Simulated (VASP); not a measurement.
# Nb5O (P6/mmm) in VASP: notebook

The runs below take Nb5O through single point, relaxation of cell and atoms, with PBE.

Program: VASP 6.6.1. These are calculated values, not measurements. Logs are shortened: lines on timing, memory, paths and dates and some standing lists are left out, and cuts for length are marked.

### 1 The cell of the first run

It takes space group P6/mmm (No. 191, hexagonal). The conventional cell has a = 5.149 Å, b = 5.149 Å, c = 5.064 Å, α = 90.00°, β = 90.00°, γ = 120.00°. Nb (site symmetry -6m2) has 9 Nb at 2.94 to 2.97 Å and 3 O at 2.97 Å within 3.9 Å. Nb (site symmetry mmm) has 8 Nb at 2.57 to 2.94 Å within 3.4 Å. Within 3.9 Å of O (site symmetry 6/mmm) lie 18 Nb at 2.97 to 3.61 Å.

The cell was generated, and may not be a known phase.

### 2 Single point, PBE

Contents of INCAR:

```
ALGO     = Normal         # electronic algorithm
EDIFF    = 1E-6           # SCF threshold, eV
ENCUT    = 520            # plane-wave cutoff, eV
GGA      = PE             # functional
ISIF     = 2              # what is computed and relaxed
ISMEAR   = 0              # smearing method
LASPH    = T              # aspherical terms in the spheres
LCHARG   = T              # write CHGCAR
LELF     = T              # ELF
LREAL    = F              # projectors in reciprocal space
LVHAR    = T            
LWAVE    = F              # write WAVECAR
NBANDS   = 44             # bands
NELM     = 60             # most SCF steps
PREC     = Accurate       # precision mode
SIGMA    = 0.1            # smearing width, eV
```

Contents of KPOINTS:

```
k-points
0
Gamma
  6 6 4
```

Contents of POSCAR:

```
Nb5O
1.0
    5.1488541209      0.0000000029      0.0000000000
   -2.5744270630      4.4590384676      0.0000000000
    0.0000000000      0.0000000000      5.0644696192
Nb O
5 1
Direct
    0.3333333333      0.6666666667      0.0000000000
    0.6666666667      0.3333333333      0.0000000000
    0.5000000000      0.0000000000      0.5000000000
    0.5000000000      0.5000000000      0.5000000000
    0.0000000000      0.5000000000      0.5000000000
    0.0000000000      0.0000000000      0.0000000000
```

Potentials or basis: VASP PAW PBE potentials, release 64 (Nb_sv, O).

Started as:

```bash
$ cat potpaw_PBE.64/Nb_sv/POTCAR potpaw_PBE.64/O/POTCAR > POTCAR
$ mpirun -np 1 vasp_std > vasp.out
```

OUTCAR:

```text
EDIFF = 1E-6
   ENCUT = 520
   GGA = PE
   ISIF = 2
   ISMEAR = 0
   LASPH = T
   LREAL = F
   NELM = 60
   PREC = Accurate

 ion  position               nearest neighbor table
   1  0.333  0.667  0.000-   3 2.94   3 2.94   5 2.94   5 2.94   4 2.94   4 2.94   2 2.97   2 2.97
                             2 2.97
   2  0.667  0.333  0.000-   3 2.94   3 2.94   5 2.94   5 2.94   4 2.94   4 2.94   1 2.97   1 2.97
                             1 2.97
   3  0.500  0.000  0.500-   5 2.57   5 2.57   4 2.57   4 2.57   1 2.94   2 2.94   1 2.94   2 2.94

   4  0.500  0.500  0.500-   3 2.57   3 2.57   5 2.57   5 2.57   1 2.94   2 2.94   1 2.94   2 2.94

   5  0.000  0.500  0.500-   3 2.57   3 2.57   4 2.57   4 2.57   1 2.94   2 2.94   1 2.94   2 2.94

   6  0.000  0.000  0.000-

  LATTYP: Found a hexagonal cell.
 ALAT       =     5.1488541209
 C/A-ratio  =     0.9836110133

  Lattice vectors:

 A1 = (   5.1488541209,   0.0000000029,   0.0000000000)
 A2 = (  -2.5744270630,   4.4590384676,   0.0000000000)
 A3 = (   0.0000000000,   0.0000000000,   5.0644696192)

Analysis of symmetry for initial positions (statically):
=====================================================================
 Subroutine PRICEL returns:
 Original cell was already a primitive cell.

 Routine SETGRP: Setting up the symmetry group for a
 hexagonal supercell.

 Subroutine GETGRP returns: Found 24 space group operations
 (whereof 24 operations were pure point group operations)
 out of a pool of 24 trial point group operations.

The static configuration has the point symmetry D_6h.

Analysis of symmetry for dynamics (positions and initial velocities):
=====================================================================
 Subroutine PRICEL returns:
 Original cell was already a primitive cell.

 Routine SETGRP: Setting up the symmetry group for a
 hexagonal supercell.

 Subroutine GETGRP returns: Found 24 space group operations
 (whereof 24 operations were pure point group operations)
 out of a pool of 24 trial point group operations.

The dynamic configuration has the point symmetry D_6h.

 Subroutine INISYM returns: Found 24 space group operations
 (whereof 24 operations are pure point group operations),
 and found     1 'primitive' translations

[... 88 lines left out ...]
 SYSTEM =  unknown system
   PREC   = accura    normal or accurate (medium, high low for compatibility)
   ISTART =      0    job   : 0-new  1-cont  2-samecut
   ICHARG =      2    charge: 1-file 2-atom 10-const
   ISPIN  =      1    spin polarized calculation?
   LNONCOLLINEAR =      F non collinear calculations
   LSORBIT =      F    spin-orbit coupling
   LASPH  =      T    aspherical Exc in radial PAW
   ENCUT  =  520.0 eV  38.22 Ry    6.18 a.u.   9.57  9.57  9.42*2*pi/ulx,y,z
   NELM   =     60;   NELMIN=  2; NELMDL= -5     # of ELM steps
   EDIFF  = 0.1E-05   stopping-criterion for ELM
   LREAL  =      F    real-space projection
[... 7 lines left out ...]
   TEBEG  =    0.0;   TEEND  =   0.0 temperature during run
   PSTRESS=    0.0 pullay stress
   NELECT =      71.0000    total number of electrons
   NUPDOWN=      -1.0000    fix difference up-down
   EMIN   =  10.00;   EMAX   =-10.00  energy-range for DOS
   EFERMI =   0.00;   METHOD = LEGACY
   ISMEAR =     0;   SIGMA  =   0.10  broadening in eV -4-tet -1-fermi 0-gaus
   EFERMI_NEDOS =   21; number of points for ismear=-14 and -15
   IALGO  =     38    algorithm
   IMIX   =      4    mixing-type and parameters
     AMIX     =   0.40;   BMIX     =  1.00
     AMIX_MAG =   1.60;   BMIX_MAG =  1.00
  volume/ion in A,a.u.               =      19.38       130.78
  Fermi-wavevector in a.u.,A,eV,Ry     =   1.388883  2.624608 26.245587  1.928996
  Thomas-Fermi vector in A             =   2.512967
   LORBIT       =      0    0 simple, 1 ext, 2 COOP (PROOUT), +10 PAW based schemes
   GGA     = PE    functional components
   LHFCALC =     F    Hartree Fock is set to
   AEXX    =    0.0000 exact exchange contribution
   IVDW    =     0    specifies the selected vdW correction
   LEPSILON=     F    determine dielectric tensor
   LRPA    =     F    only Hartree local field effects (RPA)
 non-spin polarized calculation
 Gauss-broadening in eV      SIGMA  =   0.10
  energy-cutoff  :      520.00
  volume of cell :      116.27
 maximum number of plane-waves:      3163
 NGX is ok and might be reduce to    40

 number of electron      71.0000003 magnetization

 Free energy of the ion-electron system (eV)
  ---------------------------------------------------
  ext. energy  EPLUGINS =         0.00000000
  ---------------------------------------------------
  free energy    TOTEN  =       -49.69744383 eV

  energy without entropy =      -49.65722614  energy(sigma->0) =      -49.67733498

 E-fermi :   8.2441     XC(G=0): -11.3055

 val. band max:        8.2288375425   @ k =   0.3333  -0.0000   0.0000
 cond. band min:       8.2566959569   @ k =   0.1667   0.1667   0.5000
 fundamental gap:      0.0278584145
 Fermi energy:         8.2441403159

 k-point     1 :       0.0000    0.0000    0.0000
  band No.  band energies     occupation
      1     -46.4984      2.00000
      2     -46.3544      2.00000
      3     -46.2545      2.00000
      4     -45.8105      2.00000
      5     -45.8105      2.00000
      6     -23.9023      2.00000
[... 976 lines left out ...]
     43      10.8602      0.00000
     44      10.8625      0.00000

------------------------ aborting loop because EDIFF is reached ----------------------------------------

  FORCE on cell =-STRESS in cart. coord.  units (eV):
  Direction    XX          YY          ZZ          XY          YZ          ZX
  --------------------------------------------------------------------------------------
  -------------------------------------------------------------------------------------
  Total       -0.1360665     -0.1360665      0.0222119      0.0000000     -0.0000000      0.0000000
  in kB       -1.8748904     -1.8748904      0.3060634      0.0000000     -0.0000000      0.0000000
  external PRESSURE =      -1.1479058 kB  Pullay stress =       0.0000000 kB

 VOLUME and BASIS-vectors are now :
 -----------------------------------------------------------------------------
  energy-cutoff  :      520.00
  volume of cell :      116.27
      direct lattice vectors                 reciprocal lattice vectors
     5.148854121  0.000000003  0.000000000     0.194217971  0.112131798  0.000000000
    -2.574427063  4.459038468  0.000000000    -0.000000000  0.224263596  0.000000000
     0.000000000  0.000000000  5.064469619     0.000000000  0.000000000  0.197454043

 POSITION                                       TOTAL-FORCE (eV/Angst)
 -----------------------------------------------------------------------------------
     -0.00000      2.97269      0.00000         0.000000     -0.000000      0.000000
      2.57443      1.48635      0.00000        -0.000000      0.000000      0.000000
      2.57443      0.00000      2.53223         0.000000      0.000000      0.000000
      1.28721      2.22952      2.53223         0.000000      0.000000      0.000000
     -1.28721      2.22952      2.53223         0.000000      0.000000      0.000000
      0.00000      0.00000      0.00000         0.000000      0.000000      0.000000
 -----------------------------------------------------------------------------------
    total drift:                               -0.000000     -0.000000     -0.000000

  FREE ENERGIE OF THE ION-ELECTRON SYSTEM (eV)
  ---------------------------------------------------
  free  energy   TOTEN  =       -49.6974438256 eV

  energy  without entropy=      -49.6572261438  energy(sigma->0) =      -49.67733498
```

OSZICAR:

```text
N       E                     dE             d eps       ncg     rms          rms(c)
DAV:   1     0.953766982030E+03    0.95377E+03   -0.39093E+04  1864   0.166E+03
DAV:   2     0.359751214891E+02   -0.91779E+03   -0.89541E+03  2128   0.697E+02
DAV:   3    -0.461215631453E+02   -0.82097E+02   -0.79372E+02  3208   0.147E+02
DAV:   4    -0.528993710310E+02   -0.67778E+01   -0.65578E+01  3072   0.368E+01
DAV:   5    -0.533518088571E+02   -0.45244E+00   -0.44687E+00  3108   0.954E+00    0.180E+01
DAV:   6    -0.564123721895E+02   -0.30606E+01   -0.62655E+01  2832   0.313E+01    0.218E+01
DAV:   7    -0.501461380692E+02    0.62662E+01   -0.39856E+01  2708   0.193E+01    0.702E+00
DAV:   8    -0.499461746891E+02    0.19996E+00   -0.52044E+00  3040   0.999E+00    0.446E+00
DAV:   9    -0.496824011666E+02    0.26377E+00   -0.16906E+00  2976   0.685E+00    0.190E+00
DAV:  10    -0.497031394882E+02   -0.20738E-01   -0.23544E-01  2576   0.279E+00    0.101E+00
DAV:  11    -0.496967217204E+02    0.64178E-02   -0.58893E-02  2652   0.122E+00    0.371E-01
DAV:  12    -0.496976318016E+02   -0.91008E-03   -0.86489E-03  2696   0.562E-01    0.142E-01
DAV:  13    -0.496974865239E+02    0.14528E-03   -0.87470E-04  2928   0.152E-01    0.796E-02
DAV:  14    -0.496974430479E+02    0.43476E-04   -0.20563E-04  2728   0.584E-02    0.128E-02
DAV:  15    -0.496974425928E+02    0.45512E-06   -0.23203E-05  2724   0.248E-02    0.958E-03
DAV:  16    -0.496974442233E+02   -0.16305E-05   -0.24418E-06  1840   0.107E-02    0.164E-03
DAV:  17    -0.496974438256E+02    0.39765E-06   -0.32458E-07  1336   0.507E-03
   1 F= -.49697444E+02 E0= -.49677335E+02  d E =-.402177E-01
```

Wall time 64 s (1 thread of AMD EPYC 9R45 (Zen 5), shared host); peak memory 0.25 GiB.

Results:

| Property | Result |
| --- | --- |
| Free energy | -49.6974 eV |
| Pressure | -0.1 GPa |
| Band gap on the k mesh | zero (an odd number of electrons rules out a gap without spin polarisation) |

### 3 Single point, PBE

This run uses another cell than the first one, of 16.09 Å³/atom.

Contents of INCAR:

```
ALGO = Normal
EDIFF = 1E-6
ENCUT = 520
GGA = PE
ISIF = 2
ISMEAR = 0
LASPH = True
LCHARG = True
LELF = True
LREAL = False
LVHAR = True
LWAVE = False
NBANDS = 44
NELM = 80
PREC = Accurate
SIGMA = 0.1
```

KPOINTS is that of step 2.

Contents of POSCAR:

```
Nb5O
1.0
    5.1107081300      0.0000000000      0.0000000000
   -2.5553540700      4.4260030700      0.0000000000
    0.0000000000      0.0000000000      4.2686975700
Nb O
5 1
Direct
    0.3333333300      0.6666666700      0.0000000000
    0.6666666700      0.3333333300      0.0000000000
    0.5000000000      0.0000000000      0.5000000000
    0.5000000000      0.5000000000      0.5000000000
    0.0000000000      0.5000000000      0.5000000000
    0.0000000000      0.0000000000      0.0000000000
```

Potentials or basis: VASP PAW PBE potentials, release 64 (Nb_sv, O).

Started as:

```bash
$ cat potpaw_PBE.64/Nb_sv/POTCAR potpaw_PBE.64/O/POTCAR > POTCAR
$ mpirun -np 1 vasp_std > vasp.out
```

Run time: 43 s. Hardware: 1 thread of AMD EPYC 9R45 (Zen 5), shared host; peak memory 0.22 GiB.

The run converged. Its results:

* Free energy: -47.5084 eV
* Pressure: 34.2 GPa
* Band gap on the k mesh: zero (an odd number of electrons rules out a gap without spin polarisation)

Stress tensor (GPa, compression positive):
```
27.88  0.00  0.00
 0.00 27.88  0.00
 0.00  0.00 46.78
```

Levels at points of the mesh, in eV from the Fermi level:
| k point | band 32 | band 33 | band 34 | band 35 | band 36 | band 37 | band 38 | band 39 |
| --- | --- | --- | --- | --- | --- | --- | --- | --- |
| (0.00, 0.00, 0.00) | -2.38 | -1.55 | -1.55 | -0.15 | -0.15 | 0.45 | 1.69 | 1.83 |
| (0.50, 0.00, 0.00) | -1.83 | -1.73 | -0.92 | -0.82 | -0.04 | 0.02 | 0.80 | 1.30 |
| (0.00, 0.00, 0.50) | -0.61 | -0.41 | -0.41 | 0.13 | 0.13 | 0.46 | 0.68 | 0.68 |
| (0.50, 0.00, 0.50) | -0.90 | -0.76 | -0.61 | -0.01 | 0.09 | 0.22 | 0.41 | 0.67 |

Caveat: the k points lie up to 0.37 Å⁻¹ apart, too coarse for converged energies and pressures of a metal.

### 4 Relaxation of cell and atoms, PBE

This run uses another cell than the first one, of 16.09 Å³/atom.

Contents of INCAR:

```
PREC = Accurate
ENCUT = 600
EDIFF = 1E-6
ISMEAR = 0
SIGMA = 0.1
LREAL = F
LASPH = T
NELM = 100
ALGO = Normal
ISIF = 3
LWAVE = F
LCHARG = F
GGA = PE
IBRION = 2
NSW = 90
EDIFFG = -0.04
```

Contents of KPOINTS:

```
Automatic mesh
0
Gamma
  6 6 4
```

POSCAR is that of step 3.

Started as:

```bash
$ cat potpaw_PBE.64/Nb_sv/POTCAR potpaw_PBE.64/O/POTCAR > POTCAR
$ mpirun -np 1 vasp_std > vasp.out
```

Wall time 13 min (1 thread of AMD EPYC 9R45 (Zen 5), shared host); peak memory 0.26 GiB.

The run converged. Its results:

```
Free energy                           : -49.6737 eV
Relaxed volume                        : 19.31 Å³/atom
Relaxed cell                          : a = 5.147 Å, b = 5.147 Å, c = 5.051 Å, α = 90.00°, β = 90.00°, γ = 120.00°
Space group after relaxing (to 0.1 Å) : P6/mmm (No. 191)
Energy gained by relaxing             : 360.4 meV/atom
Ionic steps                           : 15
Pressure after relaxing               : 0.2 GPa
Band gap on the k mesh                : zero (an odd number of electrons rules out a gap without spin polarisation)
```

The path:
```
step  energy change (eV)  largest force (eV/Å)  pressure (GPa)  volume (Å³)
   1              0.0000                0.0000           34.19        96.56
   2              0.4164                0.0000          -18.79       152.63
   3             -2.0997                0.0000           -1.62       119.56
   4             -2.1054                0.0000           -0.56       118.47
   5             -2.1056                0.0000           -0.09       118.00
   6             -2.1195                0.0000            0.07       117.53
   7             -2.1347                0.0000            0.72       116.36
   8             -2.1372                0.0000            1.06       115.87
   9             -2.1430                0.0000           -0.99       117.77
  10             -2.1440                0.0000           -0.42       117.24
  11             -2.1476                0.0000           -0.53       117.21
  12             -2.1572                0.0000           -0.79       117.08
  13             -2.1397                0.0000           -0.82       116.60
  14             -2.1593                0.0000           -0.85       117.02
  15             -2.1623                0.0000            0.20       115.88
```

Final structure:
```
CELL_PARAMETERS angstrom
5.14699 0.00000 0.00000
-2.57349 4.45742 0.00000
0.00000 0.00000 5.05081
ATOMIC_POSITIONS crystal
Nb 0.33333 0.66667 0.00000
Nb 0.66667 0.33333 0.00000
Nb 0.50000 0.00000 0.50000
Nb 0.50000 0.50000 0.50000
Nb 0.00000 0.50000 0.50000
O 0.00000 0.00000 0.00000
```

Levels at points of the mesh, in eV from the Fermi level:
```
           k point  band 34  band 35  band 36  band 37  band 38  band 39
(0.00, 0.00, 0.00)    -0.81    -0.35    -0.35     0.08     0.27     2.13
(0.50, 0.00, 0.00)    -0.54    -0.22    -0.09     0.62     0.64     0.81
(0.00, 0.00, 0.50)    -0.25    -0.25    -0.05     0.27     0.27     1.14
(0.50, 0.00, 0.50)    -0.26     0.28     0.33     0.61     0.81     0.94
```

Caveat: the k points lie up to 0.31 Å⁻¹ apart in the final cell, too coarse for converged energies and pressures of a metal; the volume moved by over 15 % at a fixed basis, so the end points are rough.

### 5 Single point, PBE

This run uses another cell than the first one, of 19.45 Å³/atom.

Contents of INCAR:

```
SYSTEM = Nb5O
ALGO = Normal
EDIFF = 1E-6
ENCUT = 520
GGA = PE
ISIF = 2
ISMEAR = 0
LASPH = .True.
LCHARG = .False.
LREAL = .False.
LWAVE = .False.
NBANDS = 44
NELM = 100
PREC = Accurate
SIGMA = 0.1
```

Contents of KPOINTS:

```
k-points
0
Gamma
  12 12 8
  0 0 0
```

Contents of POSCAR:

```
Nb5O
1.0
    5.2124216386      0.0000000000      0.0000000000
   -2.6062108193      4.5140895542      0.0000000000
    0.0000000000      0.0000000000      4.9609492151
Nb O
5 1
Direct
    0.3333333333      0.6666666667      0.0000000000
    0.6666666667      0.3333333333      0.0000000000
    0.5000000000      0.0000000000      0.5000000000
    0.5000000000      0.5000000000      0.5000000000
    0.0000000000      0.5000000000      0.5000000000
    0.0000000000      0.0000000000      0.0000000000
```

Started as:

```bash
$ cat potpaw_PBE.64/Nb_sv/POTCAR potpaw_PBE.64/O/POTCAR > POTCAR
$ mpirun -np 1 vasp_std > vasp.out
```

Run time: 5.2 min. Hardware: 1 thread of AMD EPYC 9R45 (Zen 5), shared host; peak memory 0.46 GiB.

The run converged. Its results:

| Property | Result |
| --- | --- |
| Free energy | -49.6193 eV |
| Pressure | -0.2 GPa |
| Band gap on the k mesh | zero (an odd number of electrons rules out a gap without spin polarisation) |

Stress tensor (GPa, compression positive):
```
-0.12  0.00  0.00
 0.00 -0.12  0.00
 0.00  0.00 -0.26
```

Levels at points of the mesh, in eV from the Fermi level:
| k point | band 34 | band 35 | band 36 | band 37 | band 38 | band 39 |
| --- | --- | --- | --- | --- | --- | --- |
| (0.00, 0.00, 0.00) | -0.93 | -0.30 | -0.30 | 0.19 | 0.32 | 2.03 |
| (0.50, 0.00, 0.00) | -0.57 | -0.29 | -0.23 | 0.52 | 0.64 | 0.93 |
| (0.00, 0.00, 0.50) | -0.21 | -0.18 | 0.01 | 0.26 | 0.26 | 1.05 |
| (0.50, 0.00, 0.50) | -0.27 | 0.14 | 0.32 | 0.55 | 0.69 | 0.86 |

### 6 The runs side by side

| task | cell | k mesh | cutoff (eV) | gap on the mesh (eV) | pressure (GPa) |
| --- | --- | --- | --- | --- | --- |
| single point | a = 5.149, b = 5.149, c = 5.064 Å, angles 90.0, 90.0, 120.0°, 6 atoms | 6 × 6 × 4 | 520 | none | -0.1 |
| single point | a = 5.111, b = 5.111, c = 4.269 Å, angles 90.0, 90.0, 120.0°, 6 atoms | 6 × 6 × 4 | 520 | none | 34.2 |
| relaxation of cell and atoms | relaxed from a = 5.111, b = 5.111, c = 4.269 Å, angles 90.0, 90.0, 120.0°, 6 atoms | 6 × 6 × 4 | 600 | none | 0.2 |
| single point | a = 5.212, b = 5.212, c = 4.961 Å, angles 90.0, 90.0, 120.0°, 6 atoms | 12 × 12 × 8 | 520 | none | -0.2 |

Alike in all rows: level PBE; potentials or basis VASP PAW PBE potentials, release 64 (Nb_sv, O); no spin polarisation; smearing gaussian 0.1 eV.

Caveats: some runs use coarse meshes; the volume moved by over 15 % at a fixed basis, so the end points are rough (at least some runs).

Total energies depend on the potentials used, so only differences within one code and one set of settings carry meaning.

The gap in the log of VASP goes by the Fermi energy; the results here count the filled bands.